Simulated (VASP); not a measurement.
# BaTiO3 (Amm2) in VASP: further runs

Runs on BaTiO3. Level: PBE. Tasks: single point.

All numbers are computed with VASP 6.6.1; they aren't measurements. Logs are shortened: lines on timing, memory, paths and dates and some standing lists are left out, and cuts for length are marked.

**1. The cell of the first run**

Symmetry: Amm2, No. 38, orthorhombic system. The conventional cell has a = 4.019 Å, b = 5.684 Å, c = 5.684 Å, α = 90.00°, β = 90.00°, γ = 90.00°. Ba (site symmetry mm2) has 12 O at 2.72 to 2.97 Å and 8 Ti at 3.38 to 3.58 Å within 3.6 Å. Within 2.7 Å of Ti (site symmetry mm2) lie 6 O at 2.01 Å. Within 3.0 Å of O (site symmetry m) lie 2 Ti at 2.01 Å and 4 Ba at 2.78 to 2.91 Å and 8 O at 2.84 Å. Within 3.0 Å of O (site symmetry mm2) lie 2 Ti at 2.01 Å and 4 Ba at 2.72 to 2.97 Å and 8 O at 2.84 Å.

**2. Single point, PBE (all Ba atoms moved +0.125 Å, as atom 1 along Cartesian [1 -1 0])**

File INCAR:

```
SYSTEM = BaTiO3
PREC = Accurate
ENCUT = 1340
EDIFF = 1E-6
ISMEAR = 0
SIGMA = 0.05
LREAL = .FALSE.
LASPH = .TRUE.
NELM = 120
ALGO = Normal
ISIF = 2
LWAVE = .FALSE.
LCHARG = .FALSE.
GGA = PE
NBANDS = 28
GGA_COMPAT = .FALSE.
```

File KPOINTS:

```
regular mesh
0
G
  8 8 8
  0 0 0
```

File POSCAR:

```
BaTiO3
1.0
    4.0192501416      0.0000000000      0.0000000000
    0.0000000000      4.0192501416      0.0000000000
    0.0000000000      0.0000000000      4.0192501416
Ba Ti O
1 1 3
Direct
    0.5219912532      0.4780087468      0.5000000000
    0.0000000000      0.0000000000      0.0000000000
    0.5000000000      0.0000000000      0.0000000000
    0.0000000000      0.5000000000      0.0000000000
    0.0000000000      0.0000000000      0.5000000000
```

Potentials or basis: VASP PAW PBE potentials, release 64 (Ba_sv, Ti_sv, O_h).

Started as:

```console
cat potpaw_PBE.64/Ba_sv/POTCAR potpaw_PBE.64/Ti_sv/POTCAR potpaw_PBE.64/O_h/POTCAR > POTCAR
mpirun -np 1 vasp_std > vasp.out
```

OUTCAR:

```text
SYSTEM = BaTiO3
   PREC = Accurate
   ENCUT = 1340
   EDIFF = 1E-6
   ISMEAR = 0
   LREAL = .FALSE.
   LASPH = .TRUE.
   NELM = 120
   ISIF = 2
   GGA = PE

 ion  position               nearest neighbor table
   1  0.522  0.478  0.500-   5 2.72   4 2.78   3 2.78   3 2.78   4 2.78   5 2.84   5 2.84   3 2.91
                             4 2.91   3 2.91   4 2.91   5 2.97   2 3.38   2 3.38   2 3.48   2 3.48
   2  0.000  0.000  0.000-   3 2.01   4 2.01   5 2.01   5 2.01   4 2.01   3 2.01   1 3.38   1 3.38
                             1 3.48   1 3.48   1 3.48   1 3.48   1 3.58   1 3.58
   3  0.500  0.000  0.000-   2 2.01   2 2.01   1 2.78   1 2.78   1 2.91   1 2.91
   4  0.000  0.500  0.000-   2 2.01   2 2.01   1 2.78   1 2.78   1 2.91   1 2.91
   5  0.000  0.000  0.500-   2 2.01   2 2.01   1 2.72   1 2.84   1 2.84   1 2.97

  LATTYP: Found a simple cubic cell.
 ALAT       =     4.0192501416

  Lattice vectors:

 A1 = (   4.0192501416,   0.0000000000,   0.0000000000)
 A2 = (   0.0000000000,   4.0192501416,   0.0000000000)
 A3 = (   0.0000000000,   0.0000000000,   4.0192501416)

Analysis of symmetry for initial positions (statically):
=====================================================================
 Subroutine PRICEL returns:
 Original cell was already a primitive cell.

 Routine SETGRP: Setting up the symmetry group for a
 simple cubic supercell.

 Subroutine GETGRP returns: Found  4 space group operations
 (whereof  4 operations were pure point group operations)
 out of a pool of 48 trial point group operations.

The static configuration has the point symmetry C_2v.

Analysis of symmetry for dynamics (positions and initial velocities):
=====================================================================
 Subroutine PRICEL returns:
 Original cell was already a primitive cell.

 Routine SETGRP: Setting up the symmetry group for a
 simple cubic supercell.

 Subroutine GETGRP returns: Found  4 space group operations
 (whereof  4 operations were pure point group operations)
 out of a pool of 48 trial point group operations.

The dynamic configuration has the point symmetry C_2v.

 Subroutine INISYM returns: Found  4 space group operations
 (whereof  4 operations are pure point group operations),
 and found     1 'primitive' translations

----------------------------------------------------------------------------------------

                                     Primitive cell

  volume of cell :      64.9285

  direct lattice vectors                    reciprocal lattice vectors
     4.019250142  0.000000000  0.000000000     0.248802629  0.000000000  0.000000000
     0.000000000  4.019250142  0.000000000     0.000000000  0.248802629  0.000000000
     0.000000000  0.000000000  4.019250142     0.000000000  0.000000000  0.248802629

  length of vectors
     4.019250142  4.019250142  4.019250142     0.248802629  0.248802629  0.248802629

  position of ions in fractional coordinates (direct lattice)
     0.521991253  0.478008747  0.500000000
     0.000000000  0.000000000  0.000000000
     0.500000000  0.000000000  0.000000000
     0.000000000  0.500000000  0.000000000
     0.000000000  0.000000000  0.500000000

  ion indices of the primitive-cell ions
   primitive index   ion index
                 1           1
                 2           2
                 3           3
                 4           4
                 5           5

----------------------------------------------------------------------------------------

 KPOINTS: regular mesh

Automatic generation of k-mesh.
 Grid dimensions read from file:
 generate k-points for:    8    8    8

 Generating k-lattice:

  Cartesian coordinates                     Fractional coordinates (reciprocal lattice)
     0.031100329  0.000000000  0.000000000     0.125000000  0.000000000  0.000000000
     0.000000000  0.031100329  0.000000000     0.000000000  0.125000000  0.000000000
     0.000000000  0.000000000  0.031100329     0.000000000  0.000000000  0.125000000

  Length of vectors
     0.031100329  0.031100329  0.031100329

  Shift w.r.t. Gamma in fractional coordinates (k-lattice)
     0.000000000  0.000000000  0.000000000

 Subroutine IBZKPT returns following result:
 ===========================================

 Found    105 irreducible k-points:

 Following reciprocal coordinates:
            Coordinates               Weight
  0.000000  0.000000  0.000000      1.000000
  0.125000  0.000000  0.000000      4.000000
  0.000000  0.000000  0.125000      2.000000
  0.250000  0.000000  0.000000      4.000000
  0.000000  0.000000  0.250000      2.000000
  0.375000  0.000000  0.000000      4.000000
[... 16 lines left out ...]
  0.125000  0.000000  0.500000      4.000000
  0.250000  0.250000  0.000000      2.000000
 [... further k-points ...]
   k-points           NKPTS =    105   k-points in BZ     NKDIM =    105   number of bands    NBANDS=     28
   number of dos      NEDOS =    301   number of ions     NIONS =      5
   total plane-waves  NPLWV = 110592
   dimension x,y,z NGX =    48 NGY =   48 NGZ =   48
   dimension x,y,z NGXF=    96 NGYF=   96 NGZF=   96
   ions per type =               1   1   3
   NGX,Y,Z   is equivalent  to a cutoff of  19.85, 19.85, 19.85 a.u.
   NGXF,Y,Z  is equivalent  to a cutoff of  39.71, 39.71, 39.71 a.u.
 SYSTEM =  BaTiO3
   PREC   = accura    normal or accurate (medium, high low for compatibility)
   ISTART =      0    job   : 0-new  1-cont  2-samecut
   ICHARG =      2    charge: 1-file 2-atom 10-const
   ISPIN  =      1    spin polarized calculation?
   LNONCOLLINEAR =      F non collinear calculations
   LSORBIT =      F    spin-orbit coupling
   LASPH  =      T    aspherical Exc in radial PAW
   ENCUT  = 1340.0 eV  98.49 Ry    9.92 a.u.  12.00 12.00 12.00*2*pi/ulx,y,z
   NELM   =    120;   NELMIN=  2; NELMDL= -5     # of ELM steps
   EDIFF  = 0.1E-05   stopping-criterion for ELM
   LREAL  =      F    real-space projection
   EDIFFG = 0.1E-04   stopping-criterion for IOM
   NSW    =      0    number of steps for IOM
   IBRION =     -1    ionic relax: 0-MD 1-quasi-New 2-CG
   NFREE  =      0    steps in history (QN), initial steepest desc. (CG)
   ISIF   =      2    stress and relaxation
   ISYM   =      2    0-nonsym 1-usesym 2-fastsym
   POTIM  = 0.5000    time-step for ionic-motion
   TEBEG  =    0.0;   TEEND  =   0.0 temperature during run
   PSTRESS=    0.0 pullay stress
   NELECT =      40.0000    total number of electrons
   NUPDOWN=      -1.0000    fix difference up-down
   EMIN   =  10.00;   EMAX   =-10.00  energy-range for DOS
   EFERMI =   0.00;   METHOD = LEGACY
   ISMEAR =     0;   SIGMA  =   0.05  broadening in eV -4-tet -1-fermi 0-gaus
   EFERMI_NEDOS =   21; number of points for ismear=-14 and -15
   IALGO  =     38    algorithm
   IMIX   =      4    mixing-type and parameters
     AMIX     =   0.40;   BMIX     =  1.00
     AMIX_MAG =   1.60;   BMIX_MAG =  1.00
  volume/ion in A,a.u.               =      12.99        87.63
  Fermi-wavevector in a.u.,A,eV,Ry     =   1.392996  2.632380 26.401250  1.940437
  Thomas-Fermi vector in A             =   2.516685
   LORBIT       =      0    0 simple, 1 ext, 2 COOP (PROOUT), +10 PAW based schemes
   GGA     = PE    functional components
   LHFCALC =     F    Hartree Fock is set to
   AEXX    =    0.0000 exact exchange contribution
   IVDW    =     0    specifies the selected vdW correction
   LEPSILON=     F    determine dielectric tensor
   LRPA    =     F    only Hartree local field effects (RPA)
 non-spin polarized calculation
 Gauss-broadening in eV      SIGMA  =   0.05
  energy-cutoff  :     1340.00
  volume of cell :       64.93
 maximum number of plane-waves:      7264
   NGX = 23   NGY = 23   NGZ = 23

 number of electron      39.9999999 magnetization

 Free energy of the ion-electron system (eV)
  ---------------------------------------------------
  ext. energy  EPLUGINS =         0.00000000
  ---------------------------------------------------
  free energy    TOTEN  =       -39.95897008 eV

  energy without entropy =      -39.95897008  energy(sigma->0) =      -39.95897008

 E-fermi :   4.3127     XC(G=0): -11.1933

 val. band max:        4.0770778158   @ k =   0.5000   0.5000   0.5000
 cond. band min:       5.7958052056   @ k =   0.0000   0.0000   0.0000
 fundamental gap:      1.7187273898
 Fermi energy:         4.3126534398

 k-point     1 :       0.0000    0.0000    0.0000
  band No.  band energies     occupation
      1     -52.6087      2.00000
      2     -28.8143      2.00000
      3     -28.8132      2.00000
      4     -28.8116      2.00000
      5     -20.7393      2.00000
      6     -12.7806      2.00000
[... 20 lines left out ...]
     27       9.1868      0.00000
     28      11.3317      0.00000

 k-point     2 :       0.1250    0.0000    0.0000
  band No.  band energies     occupation
      1     -52.6086      2.00000
      2     -28.8197      2.00000
      3     -28.8141      2.00000
      4     -28.8121      2.00000
      5     -20.7232      2.00000
      6     -12.7873      2.00000
[... 20 lines left out ...]
     27       9.4805      0.00000
     28      11.7028      0.00000

 k-point     3 :       0.0000    0.0000    0.1250
  band No.  band energies     occupation
      1     -52.6086      2.00000
      2     -28.8216      2.00000
      3     -28.8129      2.00000
      4     -28.8114      2.00000
      5     -20.7231      2.00000
      6     -12.7858      2.00000
[... 20 lines left out ...]
     27       9.4757      0.00000
     28      11.7023      0.00000

 k-point     4 :       0.2500    0.0000    0.0000
  band No.  band energies     occupation
      1     -52.6082      2.00000
      2     -28.8370      2.00000
      3     -28.8134      2.00000
      4     -28.8115      2.00000
      5     -20.6838      2.00000
      6     -12.8466      2.00000
[... 578 lines left out ...]
     27      11.9168      0.00000
     28      12.5100      0.00000

 k-point    23 :       0.1250    0.0000    0.5000
  band No.  band energies     occupation
      1     -52.6076      2.00000
      2     -28.8629      2.00000
      3     -28.8176      2.00000
      4     -28.8102      2.00000
      5     -20.6154      2.00000
      6     -12.9191      2.00000
[... 20 lines left out ...]
     27      11.8992      0.00000
     28      12.5290      0.00000

 k-point    24 :       0.2500    0.2500    0.0000
  band No.  band energies     occupation
      1     -52.6078      2.00000
      2     -28.8362      2.00000
      3     -28.8351      2.00000
      4     -28.8125      2.00000
      5     -20.6377      2.00000
      6     -12.7455      2.00000
[... 20 lines left out ...]
     27      11.2825      0.00000
     28      12.6193      0.00000

 [... further k-points ...]
[... 5 lines left out ...]
  --------------------------------------------------------------------------------------
  -------------------------------------------------------------------------------------
  Total        0.8067258      0.8067258      0.8434902     -0.1888845      0.0000000      0.0000000
  in kB       19.9067982     19.9067982     20.8139991     -4.6609225      0.0000000      0.0000000
  external PRESSURE =      20.2091985 kB  Pullay stress =       0.0000000 kB

 VOLUME and BASIS-vectors are now :
 -----------------------------------------------------------------------------
  energy-cutoff  :     1340.00
  volume of cell :       64.93
      direct lattice vectors                 reciprocal lattice vectors
     4.019250142  0.000000000  0.000000000     0.248802629  0.000000000  0.000000000
     0.000000000  4.019250142  0.000000000     0.000000000  0.248802629  0.000000000
     0.000000000  0.000000000  4.019250142     0.000000000  0.000000000  0.248802629

 POSITION                                       TOTAL-FORCE (eV/Angst)
 -----------------------------------------------------------------------------------
      2.09801      1.92124      2.00963        -0.570818      0.570818      0.000000
      0.00000      0.00000      0.00000         0.295829     -0.295829      0.000000
      2.00963      0.00000      0.00000         0.106778     -0.079257      0.000000
      0.00000      2.00963      0.00000         0.079257     -0.106778      0.000000
      0.00000      0.00000      2.00963         0.088953     -0.088953      0.000000
 -----------------------------------------------------------------------------------
    total drift:                                0.000157     -0.000157      0.000000

  FREE ENERGIE OF THE ION-ELECTRON SYSTEM (eV)
  ---------------------------------------------------
  free  energy   TOTEN  =       -39.9589700811 eV

  energy  without entropy=      -39.9589700811  energy(sigma->0) =      -39.95897008
```

Wall time 7.3 min (1 thread of Intel Xeon Platinum 8488C (Sapphire Rapids), shared host); peak memory 0.89 GiB.

What came out:

```
Free energy            : -39.9590 eV
Pressure               : 2.0 GPa
Largest force          : 0.807 eV/Å
Band gap on the k mesh : 1.72 eV (least direct gap 1.87 eV)
```

Forces in eV/Å, atoms in the order of the input:
```
Ba  -0.571  0.571  0.000
Ti   0.296 -0.296  0.000
O    0.107 -0.079  0.000
O    0.079 -0.107  0.000
O    0.089 -0.089  0.000
```

Caveat: the cell differs from its parent crystal (all Ba atoms moved +0.125 Å, as atom 1 along Cartesian [1 -1 0]); spin-orbit coupling is left out, which moves the levels of the heavy elements.

**3. Single point, PBE (all Ba atoms moved -0.100 Å, as atom 1 along Cartesian [1 -1 0])**

File INCAR:

```
ALGO = Normal
EDIFF = 1E-6
ENCUT = 520
GGA = PE
ISIF = 2
ISMEAR = 0
LASPH = True
LCHARG = False
LREAL = False
LWAVE = False
NBANDS = 28
NELM = 80
PREC = Accurate
SIGMA = 0.05
```

File KPOINTS:

```
k-points
0
Gamma
  8 8 8
```

Edit POSCAR of step 2 so:

```diff
@@ -8,3 +8,3 @@
 Direct
-    0.5219912532      0.4780087468      0.5000000000
+    0.4824069974      0.5175930026      0.5000000000
     0.0000000000      0.0000000000      0.0000000000
```

Potentials or basis: VASP PAW PBE potentials, release 64 (Ba_sv, Ti_sv, O).

Started as:

```console
cat potpaw_PBE.64/Ba_sv/POTCAR potpaw_PBE.64/Ti_sv/POTCAR potpaw_PBE.64/O/POTCAR > POTCAR
mpirun -np 1 vasp_std > vasp.out
```

Run time: 85 s. Hardware: 1 thread of Intel Xeon 6975P-C (Granite Rapids), shared host; peak memory 0.31 GiB.

The run converged. Its results:

```
Free energy            : -39.9502 eV
Pressure               : 2.0 GPa
Largest force          : 0.639 eV/Å
Band gap on the k mesh : 1.72 eV (least direct gap 1.87 eV)
```

Forces in eV/Å, atoms in the order of the input:
```
Ba   0.452 -0.452  0.000
Ti  -0.237  0.237  0.000
O   -0.085  0.062  0.000
O   -0.062  0.085  0.000
O   -0.067  0.067  0.000
```

Stress tensor (GPa, compression positive):
```
 2.01 -0.30  0.00
-0.30  2.01  0.00
 0.00  0.00  2.06
```

Levels at points of the mesh, in eV from the valence-band top:
| k point | band 16 | band 17 | band 18 | band 19 | band 20 | band 21 | band 22 | band 23 | band 24 | band 25 |
| --- | --- | --- | --- | --- | --- | --- | --- | --- | --- | --- |
| (0.00, 0.00, 0.00) | -1.08 | -1.07 | -0.16 | -0.16 | -0.15 | 1.72 | 1.72 | 1.73 | 3.82 | 3.82 |
| (0.50, 0.00, 0.00) | -1.92 | -1.81 | -1.72 | -0.71 | -0.71 | 1.87 | 3.42 | 3.42 | 3.82 | 5.80 |
| (0.00, 0.00, 0.50) | -1.96 | -1.78 | -1.69 | -0.71 | -0.71 | 1.87 | 3.42 | 3.42 | 3.83 | 5.80 |
| (0.50, 0.50, 0.00) | -2.63 | -1.73 | -0.88 | -0.87 | -0.08 | 3.43 | 3.43 | 3.84 | 4.65 | 7.54 |
| (0.00, 0.50, 0.50) | -2.64 | -1.72 | -0.87 | -0.87 | -0.09 | 3.43 | 3.43 | 3.84 | 4.65 | 7.53 |
| (0.50, 0.50, 0.50) | -2.40 | -2.39 | -0.02 | 0.00 | 0.00 | 4.08 | 4.08 | 4.08 | 6.68 | 6.70 |

Caveat: the cell differs from its parent crystal (all Ba atoms moved -0.100 Å, as atom 1 along Cartesian [1 -1 0]); spin-orbit coupling is left out, which moves the levels of the heavy elements.

**4. Single point, PBE (all Ba atoms moved +0.050 Å, as atom 1 along Cartesian [1 -1 0])**

File INCAR:

```
  PREC = Accurate
  ENCUT = 520
  EDIFF = 1E-6
  ISMEAR = 0
  SIGMA = 0.05
  LREAL = F
  LASPH = T
  NELM = 100
  ALGO = Normal
  ISIF = 2
  LWAVE = F
  LCHARG = T
  GGA = PE
  LELF = T
  LVHAR = T
  NBANDS = 28
```

File KPOINTS:

```
regular mesh
0
Gamma
  8 8 8
```

Edit POSCAR of step 3 so:

```diff
@@ -8,3 +8,3 @@
 Direct
-    0.4824069974      0.5175930026      0.5000000000
+    0.5087965013      0.4912034987      0.5000000000
     0.0000000000      0.0000000000      0.0000000000
```

Started as:

```console
cat potpaw_PBE.64/Ba_sv/POTCAR potpaw_PBE.64/Ti_sv/POTCAR potpaw_PBE.64/O/POTCAR > POTCAR
mpirun -np 1 vasp_std > vasp.out
```

Run time: 84 s. Hardware: 1 thread of Intel Xeon 6975P-C (Granite Rapids), shared host; peak memory 0.3 GiB.

The run converged. Its results:

```yaml
Free_energy: -39.9739 eV
Pressure: 1.8 GPa
Largest_force: 0.315 eV/Å
Band_gap_on_the_k_mesh: 1.72 eV (least direct gap 1.88 eV)
```

Forces on the atoms (eV/Å):
```
Ba  -0.223  0.223  0.000
Ti   0.118 -0.118  0.000
O    0.043 -0.031  0.000
O    0.031 -0.043  0.000
O    0.031 -0.031  0.000
```

Stress tensor (GPa, compression positive):
```
 1.77 -0.07  0.00
-0.07  1.77  0.00
 0.00  0.00  1.78
```

Levels at points of the mesh, in eV from the valence-band top:
| k point | band 17 | band 18 | band 19 | band 20 | band 21 | band 22 | band 23 | band 24 |
| --- | --- | --- | --- | --- | --- | --- | --- | --- |
| (0.00, 0.00, 0.00) | -1.07 | -0.16 | -0.16 | -0.16 | 1.72 | 1.72 | 1.72 | 3.82 |
| (0.50, 0.00, 0.00) | -1.81 | -1.78 | -0.71 | -0.71 | 1.87 | 3.42 | 3.42 | 3.82 |
| (0.00, 0.00, 0.50) | -1.81 | -1.76 | -0.71 | -0.71 | 1.87 | 3.42 | 3.42 | 3.83 |
| (0.50, 0.50, 0.00) | -1.73 | -0.88 | -0.88 | -0.09 | 3.43 | 3.43 | 3.84 | 4.65 |
| (0.00, 0.50, 0.50) | -1.72 | -0.88 | -0.88 | -0.09 | 3.43 | 3.43 | 3.84 | 4.65 |
| (0.50, 0.50, 0.50) | -2.41 | 0.00 | 0.00 | 0.00 | 4.08 | 4.08 | 4.08 | 6.67 |

Caveat: the cell differs from its parent crystal (all Ba atoms moved +0.050 Å, as atom 1 along Cartesian [1 -1 0]); spin-orbit coupling is left out, which moves the levels of the heavy elements. A k mesh can miss the band edges.

**5. Summary**

```csv
potentials or basis,cell,cutoff (eV),gap on the mesh (eV),pressure (GPa),largest force (eV/Å)
"VASP PAW PBE potentials, release 64 (Ba_sv, Ti_sv, O_h)","as given, atomic positions A",1340,1.72,2.0,0.81
"VASP PAW PBE potentials, release 64 (Ba_sv, Ti_sv, O)","as given, atomic positions B",520,1.72,2.0,0.64
"VASP PAW PBE potentials, release 64 (Ba_sv, Ti_sv, O)","as given, atomic positions C",520,1.72,1.8,0.31
```

Alike in all rows: task single point; level PBE; no spin polarisation; k mesh 8 × 8 × 8; smearing gaussian 0.05 eV.

Caveats: spin-orbit coupling is left out, which moves the levels of the heavy elements.

Total energies depend on the potentials used, so only differences within one code and one set of settings carry meaning.
